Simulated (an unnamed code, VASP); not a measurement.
# CaSe: VASP beside the unnamed code

```
Ca Se
1.0
     4.13168    0.00000    0.00000
    -2.06584    3.57814    0.00000
     0.00000    0.00000    7.16250
Ca Se
2 2
Direct
  0.00000 0.00000 0.00000
  0.00000 0.00000 0.50000
  0.33333 0.66667 0.25000
  0.66667 0.33333 0.75000
```

Alike in both runs: task single point; functional PBE; k mesh 12 × 12 × 4; occupations fermi-dirac, width 0.02 eV; no spin polarisation.

|  | VASP | unnamed code |
| --- | --- | --- |
| version | VASP 6.6.1 | unnamed code |
| potentials or method | VASP PAW PBE potentials, release 64 (Ca_sv, Se) | plane waves, PAW |
| plane-wave cutoff (eV) | 520 | 420 |
| valence electrons in the cell | 32 | 52 |

|  | VASP | unnamed code | unnamed code less VASP |
| --- | --- | --- | --- |
| gap on the k mesh at the Fermi level (eV) | 2.20 | 2.20 | +0.008 |
| pressure (GPa) | 0.8 | 0.6 | -0.16 |
| traceless stress, the component that is largest in VASP (GPa) | 0.12 | 0.11 | -0.019 |

The functional is the same, so the differences come from potentials, cutoffs and numerics. VASP's potentials hold 32 valence electrons a cell and the unnamed code's 52, so a difference there can come from the potentials and not from the codes.

Run times:

|  | VASP | unnamed code |
| --- | --- | --- |
| wall time | not given | 8.5 s |
| run on | 1 core | 2 threads |
| processor | Intel Xeon 8259CL | Arm Neoverse V1 |
| launch command | `mpirun -np 1 vasp_std > vasp.out` | `dft run input.yaml --threads 2 --pin off --max-ram 2211MiB --backend cpu --events-out ev --progress --plain --runs-dir out` |

Each time is that of a single run on a host shared with other jobs, which can slow it. A time includes anything else that the run computed. The unnamed code was a development build. These times show the scale of the cost.
